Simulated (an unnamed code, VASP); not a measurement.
One calculation of MgSe, two programs

```xyz
2
Lattice="0.0000 2.9356 2.9356 2.9356 0.0000 2.9356 2.9356 2.9356 0.0000" Properties=species:S:1:pos:R:3 pbc="T T T"
Mg    0.0000    0.0000    0.0000
Se    1.4678    1.4678    1.4678
```

Alike in both runs: task single point; functional LDA; k mesh 8 × 8 × 8; occupations gaussian, width 0.02 eV; no spin polarisation.

```csv
,VASP,unnamed code
version,VASP 6.6.1,unnamed code
potentials or method,"VASP PAW LDA potentials, release 64 (Mg, Se), cutoff 600 eV","scalar-relativistic, plane waves, PAW"
valence electrons in the cell,8,26
```

```tsv
	VASP	unnamed code	unnamed code less VASP
gap on the k mesh at the Fermi level (eV)	2.57	2.55	-0.018
least direct gap on the mesh (eV)	2.57	2.55	-0.018
pressure (GPa)	-0.2	0.0	+0.16
```

The unnamed code warns that its potentials were made for another functional, while VASP's fit it. LDA's correlation is that of Perdew and Zunger in VASP and of Perdew and Wang (1992) in the unnamed code. VASP's potentials hold 8 valence electrons a cell and the unnamed code's 26, so a difference there can come from the potentials and not from the codes.

Cost of the runs:

|  | VASP | unnamed code |
| --- | --- | --- |
| wall time | not given | 1.9 s |
| run on | 1 core | 4 threads |
| processor | Intel Xeon Platinum 8375C (Ice Lake) | Intel Xeon Platinum 8259CL (Skylake/Cascade Lake) |
| launch command | `mpirun -np 1 vasp_std > vasp.out` | `dft run input.yaml --threads 4 --pin off --max-ram 10240MiB --backend cpu --events-out ev --progress --plain --runs-dir out` |

Each run was timed once on a host shared with other jobs, which can slow it. A time includes anything else that the run computed. The unnamed code was a development build. These times show the scale of the cost.
